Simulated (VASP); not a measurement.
# Al24H3NO36 in VASP: a series of runs

Al24H3NO36 is run at these levels: PBE+D3(BJ); tasks: single point.

All numbers are computed with VASP 6.6.1; they aren't measurements. Logs are shortened: lines on timing, memory, paths and dates and some standing lists are left out, and cuts for length are marked.

### 1 The cell of the first run

The cell holds a slab with vacuum, 64 atoms: a = 9.518 Å, b = 9.518 Å, c = 21.506 Å, α = 90.00°, β = 90.00°, γ = 120.00°.

### 2 Single point, PBE+D3(BJ)

The input, INCAR:

```
PREC     = Accurate       # precision mode
ENCUT    = 520            # plane-wave cutoff, eV
EDIFF    = 1E-6           # SCF threshold, eV
ISMEAR   = 0              # smearing method
SIGMA    = 0.03           # smearing width, eV
LREAL    = Auto         
LASPH    = T              # aspherical terms in the spheres
NELM     = 120            # most SCF steps
ALGO     = Normal         # electronic algorithm
ISIF     = 2              # what is computed and relaxed
LWAVE    = F              # write WAVECAR
LCHARG   = F              # write CHGCAR
GGA      = PE             # functional
IVDW     = 12             # dispersion correction
NBANDS   = 186            # bands
GGA_COMPAT= F            
NELMDL   = -8
```

The input, KPOINTS:

```
Automatic mesh
0
Gamma
  1 1 1
```

The input, POSCAR:

```
Al24H3NO36
1.0
    9.5180000000      0.0000000000      0.0000000000
   -4.7590000000      8.2428300000      0.0000000000
    0.0000000000      0.0000000000     21.5063460000
Al O N H
24 36 1 3
Direct
    0.0000000000      0.0000000000      0.2169200000
    0.3356166800      0.1679320400      0.3034808100
   -0.0020059600     -0.0008196400      0.3555015700
    0.3333330000      0.1666670000      0.1162450000
    0.1666670000      0.3333330000      0.1941760000
    0.1682085400      0.3357620600      0.3168045200
    0.0000000000      0.5000000000      0.2169200000
    0.3343498100      0.6649425800      0.3053197800
   -0.0010036300      0.4999415300      0.3592471800
    0.3333330000      0.6666670000      0.1162450000
    0.1666670000      0.8333330000      0.1941760000
    0.1663674800      0.8333248500      0.3178932500
    0.5000000000      0.0000000000      0.2169200000
    0.8328976300      0.1670705500      0.3059585600
    0.5005148000      0.0003587600      0.3592957500
    0.8333330000      0.1666670000      0.1162450000
    0.6666670000      0.3333330000      0.1941760000
    0.6645169000      0.3348489800      0.3172742100
    0.5000000000      0.5000000000      0.2169200000
    0.8290592700      0.6647849200      0.3051742500
    0.5060391000      0.5067080500      0.3824659200
    0.8333330000      0.6666670000      0.1162450000
    0.6666670000      0.8333330000      0.1941760000
    0.6642506600      0.8298027700      0.3172237800
    0.1531200000      0.0000000000      0.1552100000
    0.0000000000      0.1531200000      0.1552100000
    0.3468800000      0.3468800000      0.1552100000
    0.4938038800      0.1754449600      0.3589762600
    0.3294282000      0.3246241500      0.3589246600
    0.1810641400      0.0079990000      0.3583018300
    0.0100570400      0.3352773300      0.2587200700
    0.1648968200      0.1758451100      0.2586622100
    0.3205829500      0.4866711100      0.2571335600
    0.1531200000      0.5000000000      0.1552100000
    0.0000000000      0.6531200000      0.1552100000
    0.3468800000      0.8468800000      0.1552100000
    0.4937897300      0.6712310000      0.3572639300
    0.3248557500      0.8196271700      0.3588668400
    0.1799534500      0.5049118100      0.3594002200
    0.0107814800      0.8363442000      0.2591541000
    0.1642303300      0.6757826000      0.2586992500
    0.3237055500      0.9881188100      0.2582236600
    0.6531200000      0.0000000000      0.1552100000
    0.5000000000      0.1531200000      0.1552100000
    0.8468800000      0.3468800000      0.1552100000
    0.9973801900      0.1773095400      0.3589379000
    0.8226924300      0.3197560800      0.3590413000
    0.6802885600      0.0036930200      0.3589611600
    0.5113979800      0.3327033600      0.2565928900
    0.6641796900      0.1748736800      0.2588666800
    0.8239425700      0.4887769700      0.2582877200
    0.6531200000      0.5000000000      0.1552100000
    0.5000000000      0.6531200000      0.1552100000
    0.8468800000      0.8468800000      0.1552100000
    0.9937758900      0.6754904600      0.3589291400
    0.8226141800      0.8181267900      0.3593601800
    0.6761429600      0.5050657700      0.3571904500
    0.5111927400      0.8355859500      0.2582961600
    0.6668287100      0.6795084400      0.2563190800
    0.8265800800      0.9903566900      0.2594742700
    0.4974275600      0.4955828600      0.4717060300
    0.4132194700      0.3441047000      0.4552726900
    0.4238858300      0.5296355300      0.4913139800
    0.5994499500      0.5510561100      0.4911318400
```

Potentials or basis: VASP PAW PBE potentials, release 64 (Al, O, N, H).

On the command line:

```
$ cat potpaw_PBE.64/Al/POTCAR potpaw_PBE.64/O/POTCAR potpaw_PBE.64/N/POTCAR potpaw_PBE.64/H/POTCAR > POTCAR
$ mpirun -np 1 vasp_gam > vasp.out
```

OUTCAR:

```text
PREC = Accurate
   ENCUT = 520
   EDIFF = 1E-6
   ISMEAR = 0
   LREAL = Auto
   LASPH = T
   NELM = 120
   ISIF = 2
   GGA = PE
   IVDW = 12
   NELMDL = -8
 IVDW          = 12

 ion  position               nearest neighbor table
   1  0.000  0.000  0.217-  60 1.85  40 1.85  32 1.86  25 1.97  54 1.97  26 1.97  23 2.79   5 2.79
                            11 2.79   3 2.98   2 3.33  20 3.35  14 3.35
   2  0.336  0.168  0.303-  28 1.89  30 1.91  49 1.91  42 1.92  32 1.92  29 1.93  18 2.73  12 2.78
                             6 2.78  15 2.99   3 3.00  21 3.27  19 3.31  13 3.31   1 3.33
   3  0.998  0.999  0.356-  56 1.70  46 1.70  30 1.70  60 2.61  40 2.63  32 2.65  12 2.87  24 2.87
                             6 2.90  14 2.94  20 2.96   1 2.98   2 3.00
   4  0.333  0.167  0.116-  27 1.85  25 1.85  44 1.85   5 3.22  17 3.22  11 3.22
   5  0.167  0.333  0.194-  27 1.85  26 1.85  34 1.85  33 1.99  32 2.04  31 2.04   6 2.64  19 2.79
                             1 2.79   7 2.79   4 3.22  16 3.22  10 3.22
   6  0.168  0.336  0.317-  39 1.81  46 1.81  29 1.83  33 1.93  31 1.95  32 1.96   5 2.64   8 2.72
                            14 2.77   2 2.78   9 2.90   3 2.90  21 3.12
   7  0.000  0.500  0.217-  31 1.85  51 1.85  41 1.85  34 1.97  45 1.97  35 1.97  17 2.79  11 2.79
                             5 2.79   9 3.06  14 3.35   8 3.35  20 3.36
   8  0.334  0.665  0.305-  37 1.86  39 1.90  38 1.91  33 1.94  58 1.94  41 1.95   6 2.72  24 2.73
                            12 2.79   9 3.00  15 3.00  21 3.19  19 3.32   7 3.35  13 3.35
   9  0.999  0.500  0.359-  55 1.70  47 1.70  39 1.70  12 2.89   6 2.90  18 2.90  14 2.97  20 2.99
                             8 3.00   7 3.06
  10  0.333  0.667  0.116-  36 1.85  34 1.85  53 1.85  11 3.22  23 3.22   5 3.22
  11  0.167  0.833  0.194-  36 1.85  35 1.85  25 1.85  42 2.02  41 2.03  40 2.05  12 2.66  13 2.79
                             7 2.79   1 2.79  10 3.22  22 3.22   4 3.22
  12  0.166  0.833  0.318-  38 1.81  55 1.81  30 1.82  40 1.96  41 1.96  42 1.96  11 2.66   2 2.78
                             8 2.79  20 2.79   3 2.87   9 2.89  15 2.89
  13  0.500  0.000  0.217-  58 1.85  50 1.85  42 1.85  43 1.97  36 1.97  44 1.97  11 2.79  17 2.79
                            23 2.79  15 3.06   2 3.31  14 3.35   8 3.35
  14  0.833  0.167  0.306-  47 1.89  48 1.89  46 1.90  50 1.93  60 1.93  31 1.93   6 2.77  18 2.78
                            24 2.79   3 2.94  15 2.97   9 2.97  13 3.35   7 3.35   1 3.35
  15  0.501  0.000  0.359-  48 1.70  38 1.70  28 1.70  12 2.89  24 2.90  18 2.90  14 2.97   2 2.99
                             8 3.00  13 3.06
  16  0.833  0.167  0.116-  45 1.85  43 1.85  26 1.85  17 3.22   5 3.22  23 3.22
  17  0.667  0.333  0.194-  45 1.85  44 1.85  52 1.85  49 1.99  51 2.03  50 2.04  18 2.65   7 2.79
                            13 2.79  19 2.79  16 3.22   4 3.22  22 3.22
  18  0.665  0.335  0.317-  57 1.79  28 1.81  47 1.82  49 1.95  51 1.96  50 1.97  17 2.65   2 2.73
                            20 2.73  14 2.78   9 2.90  15 2.90  21 3.06
  19  0.500  0.500  0.217-  59 1.86  49 1.86  33 1.86  52 1.97  53 1.97  27 1.97   5 2.79  23 2.79
                            17 2.79   2 3.31  20 3.31   8 3.32
  20  0.829  0.665  0.305-  57 1.86  56 1.89  55 1.91  59 1.93  51 1.93  40 1.95  24 2.73  18 2.73
                            12 2.79   3 2.96   9 2.99  21 3.14  19 3.31   1 3.35   7 3.36
  21  0.506  0.507  0.382-  37 1.72  57 1.72  29 1.78  61 1.92  62 2.06  24 3.01  18 3.06   6 3.12
                            20 3.14   8 3.19   2 3.27
  22  0.833  0.667  0.116-  54 1.85  52 1.85  35 1.85  23 3.22  11 3.22  17 3.22
  23  0.667  0.833  0.194-  54 1.85  53 1.85  43 1.85  59 1.98  58 2.03  60 2.06  24 2.65   1 2.79
                            19 2.79  13 2.79  22 3.22  10 3.22  16 3.22
  24  0.664  0.830  0.317-  37 1.79  56 1.81  48 1.82  59 1.95  58 1.95  60 1.98  23 2.65  20 2.73
                             8 2.73  14 2.79   3 2.87  15 2.90  21 3.01
  25  0.153  0.000  0.155-   4 1.85  11 1.85   1 1.97
  26  0.000  0.153  0.155-  16 1.85   5 1.85   1 1.97
  27  0.347  0.347  0.155-   4 1.85   5 1.85  19 1.97
  28  0.494  0.175  0.359-  15 1.70  18 1.81   2 1.89
  29  0.329  0.325  0.359-  21 1.78   6 1.83   2 1.93
  30  0.181  0.008  0.358-   3 1.70  12 1.82   2 1.91
  31  0.010  0.335  0.259-   7 1.85  14 1.93   6 1.95   5 2.04
  32  0.165  0.176  0.259-   1 1.86   2 1.92   6 1.96   5 2.04   3 2.65
[... 14 lines left out ...]
  47  0.823  0.320  0.359-   9 1.70  18 1.82  14 1.89
  48  0.680  0.004  0.359-  15 1.70  24 1.82  14 1.89
  49  0.511  0.333  0.257-  19 1.86   2 1.91  18 1.95  17 1.99
  50  0.664  0.175  0.259-  13 1.85  14 1.93  18 1.97  17 2.04
[... 234 lines left out ...]
   number of dos      NEDOS =    301   number of ions     NIONS =     64
   total plane-waves  NPLWV = 829440
   dimension x,y,z NGX =    72 NGY =   72 NGZ =  160
   dimension x,y,z NGXF=   144 NGYF=  144 NGZF=  320
   ions per type =              24  36   1   3
   NGX,Y,Z   is equivalent  to a cutoff of  12.58, 12.58, 12.37 a.u.
   NGXF,Y,Z  is equivalent  to a cutoff of  25.15, 25.15, 24.74 a.u.
 SYSTEM =  unknown system
   PREC   = accura    normal or accurate (medium, high low for compatibility)
   ISTART =      0    job   : 0-new  1-cont  2-samecut
   ICHARG =      2    charge: 1-file 2-atom 10-const
   ISPIN  =      1    spin polarized calculation?
   LNONCOLLINEAR =      F non collinear calculations
   LSORBIT =      F    spin-orbit coupling
   LASPH  =      T    aspherical Exc in radial PAW
   ENCUT  =  520.0 eV  38.22 Ry    6.18 a.u.  17.70 17.70 39.99*2*pi/ulx,y,z
   NELM   =    120;   NELMIN=  2; NELMDL= -8     # of ELM steps
   EDIFF  = 0.1E-05   stopping-criterion for ELM
   LREAL  =      T    real-space projection
   EDIFFG = 0.1E-04   stopping-criterion for IOM
   NSW    =      0    number of steps for IOM
   IBRION =     -1    ionic relax: 0-MD 1-quasi-New 2-CG
   NFREE  =      0    steps in history (QN), initial steepest desc. (CG)
   ISIF   =      2    stress and relaxation
   ISYM   =      2    0-nonsym 1-usesym 2-fastsym
   POTIM  = 0.5000    time-step for ionic-motion
   TEBEG  =    0.0;   TEEND  =   0.0 temperature during run
   PSTRESS=    0.0 pullay stress
   NELECT =     296.0000    total number of electrons
   NUPDOWN=      -1.0000    fix difference up-down
   EMIN   =  10.00;   EMAX   =-10.00  energy-range for DOS
   EFERMI =   0.00;   METHOD = LEGACY
   ISMEAR =     0;   SIGMA  =   0.03  broadening in eV -4-tet -1-fermi 0-gaus
   EFERMI_NEDOS =   21; number of points for ismear=-14 and -15
   IALGO  =     38    algorithm
   IMIX   =      4    mixing-type and parameters
     AMIX     =   0.40;   BMIX     =  1.00
     AMIX_MAG =   1.60;   BMIX_MAG =  1.00
  volume/ion in A,a.u.               =      26.36       177.91
  Fermi-wavevector in a.u.,A,eV,Ry     =   0.916451  1.731841 11.427290  0.839882
  Thomas-Fermi vector in A             =   2.041308
   LORBIT       =      0    0 simple, 1 ext, 2 COOP (PROOUT), +10 PAW based schemes
   GGA     = PE    functional components
   LHFCALC =     F    Hartree Fock is set to
   AEXX    =    0.0000 exact exchange contribution
   IVDW    =    12    specifies the selected vdW correction
   LEPSILON=     F    determine dielectric tensor
   LRPA    =     F    only Hartree local field effects (RPA)
 non-spin polarized calculation
 Gauss-broadening in eV      SIGMA  =   0.03
  energy-cutoff  :      520.00
  volume of cell :     1687.29
 maximum number of plane-waves:     22759
 NGX is ok and might be reduce to    70
   NGX = 35   NGY = 35   NGZ = 79

 number of electron     295.9999957 magnetization

 Free energy of the ion-electron system (eV)
  ---------------------------------------------------
  ext. energy  EPLUGINS =         0.00000000
  ---------------------------------------------------
  free energy    TOTEN  =      -442.83650337 eV

  energy without entropy =     -442.83650337  energy(sigma->0) =     -442.83650337

 E-fermi :  -0.5491     XC(G=0):  -4.4943

 val. band max:       -0.7238315498   @ k =   0.0000   0.0000   0.0000
 cond. band min:      -0.2971469256   @ k =   0.0000   0.0000   0.0000
 fundamental gap:      0.4266846242
 Fermi energy:        -0.5490756483

 k-point     1 :       0.0000    0.0000    0.0000
  band No.  band energies     occupation
      1     -20.0999      2.00000
      2     -19.2486      2.00000
      3     -19.2436      2.00000
      4     -19.2277      2.00000
      5     -18.9837      2.00000
      6     -18.9723      2.00000
[... 152 lines left out ...]
    159       3.9868      0.00000
    160       4.3037      0.00000
 [bands above 160 left out]

------------------------ aborting loop because EDIFF is reached ----------------------------------------

 Edisp (eV)   -9.93871

 E8    (eV) :    -3.8801

  FORCE on cell =-STRESS in cart. coord.  units (eV):
  Direction    XX          YY          ZZ          XY          YZ          ZX
  --------------------------------------------------------------------------------------
  -------------------------------------------------------------------------------------
  Total      29.38253    22.18389   -37.22136    -0.00675    -3.53760     0.47016
  in kB      27.90044    21.06491   -35.34387    -0.00641    -3.35916     0.44644
  external pressure =        4.54 kB  Pullay stress =        0.00 kB

 VOLUME and BASIS-vectors are now :
 -----------------------------------------------------------------------------
  energy-cutoff  :      520.00
  volume of cell :     1687.29
      direct lattice vectors                 reciprocal lattice vectors
     9.518000000  0.000000000  0.000000000     0.105064089  0.060658779  0.000000000
    -4.759000000  8.242830000  0.000000000     0.000000000  0.121317557  0.000000000
     0.000000000  0.000000000 21.506346000     0.000000000  0.000000000  0.046497903

 POSITION                                       TOTAL-FORCE (eV/Angst)
 -----------------------------------------------------------------------------------
      0.00000      0.00000      4.66516        -0.001475      0.016641     -2.529277
      2.39521      1.38424      6.52676        -0.343254      0.400001      0.460052
      4.74381      8.23607      7.64554         0.150033      0.190032      0.054120
      2.37950      1.37381      2.50001         0.031004      0.041512      6.568194
      0.00000      2.74761      4.17602         0.035456      0.149691     -0.504235
      0.00312      2.76763      6.81331         0.573070     -0.051817      0.390034
[... 56 lines left out ...]
      1.51401      4.36570     10.56637        -0.940530     -0.066713      0.165998
      3.08309      4.54226     10.56245         3.863670      1.076127      1.996653
 -----------------------------------------------------------------------------------
    total drift:                               -0.011881     -0.009939     -0.048311

  FREE ENERGIE OF THE ION-ELECTRON SYSTEM (eV)
  ---------------------------------------------------
  free  energy   TOTEN  =      -452.7752088423 eV

  energy  without entropy=     -452.7752088423  energy(sigma->0) =     -452.77520884
```

Run time: 24 min. Hardware: 1 thread of Oxide Virtual Turin-like, shared host; peak memory 1.5 GiB.

Results:

```yaml
Free_energy: -452.7752 eV
Largest_force: 7.507 eV/Å
Dispersion_energy_per_atom: -0.155 eV
```

Forces in eV/Å, atoms in the order of the input:
```
Al  -0.001  0.017 -2.529
Al  -0.343  0.400  0.460
Al   0.150  0.190  0.054
Al   0.031  0.042  6.568
Al   0.035  0.150 -0.504
Al   0.573 -0.052  0.390
Al   0.014  0.019 -2.372
Al   0.036 -0.089 -0.024
Al   0.061 -0.003 -0.015
Al   0.021 -0.034  6.580
Al   0.036 -0.019 -0.486
Al  -0.048  0.095  0.017
Al   0.013 -0.003 -2.422
Al   0.083  0.003  0.016
Al  -0.004 -0.020 -0.016
Al  -0.001  0.011  6.588
Al  -0.123 -0.028 -0.478
Al  -0.047 -0.057 -0.088
Al  -0.056  0.005 -1.693
Al   0.024  0.063 -0.072
Al  -0.699 -0.181 -1.472
Al  -0.053 -0.006  6.577
Al   0.075 -0.141 -0.490
Al  -0.013  0.007 -0.037
O    1.884  0.465 -1.185
O   -1.380  1.400 -1.197
O   -0.527 -1.978 -1.351
O    0.108  0.034  0.095
O    0.416  0.512  0.388
O    0.072 -0.234 -0.070
O   -0.034  0.006 -0.017
O   -0.038 -0.047 -0.096
O   -0.059  0.071 -0.134
O    1.826  0.508 -1.297
O   -1.366  1.435 -1.187
O   -0.540 -1.896 -1.232
O   -0.069  0.275 -0.027
O    0.007 -0.045  0.015
O   -0.069  0.090  0.026
O   -0.006 -0.041 -0.018
O   -0.011  0.014  0.002
O    0.014 -0.001 -0.013
O    1.943  0.501 -1.194
O   -1.356  1.319 -1.318
O   -0.523 -1.917 -1.229
O   -0.208 -0.027 -0.061
O   -0.069 -0.018  0.015
O    0.031 -0.014  0.016
O    0.117  0.003 -0.069
O    0.013  0.006  0.016
O   -0.020  0.011  0.041
O    1.964  0.535 -1.360
O   -1.463  1.419 -1.360
O   -0.466 -1.805 -1.289
O   -0.049 -0.008  0.019
O   -0.036 -0.082  0.021
O    0.176  0.029  0.172
O    0.010  0.002  0.008
O    0.021  0.011  0.020
O   -0.033 -0.027 -0.012
N   -3.529 -5.520 -3.666
H    0.564  3.635  1.813
H   -0.941 -0.067  0.166
H    3.864  1.076  1.997
```

Levels at points of the mesh, in eV from the Fermi level:
```
           k point  band 146  band 147  band 148  band 149  band 150  band 151
(0.00, 0.00, 0.00)     -0.50     -0.18     -0.17      0.25      0.67      0.69
```

Caveat: the k points lie up to 0.76 Å⁻¹ apart; there is no dipole correction, which matters where the two faces differ.

(Continued in part 2 of 2.)
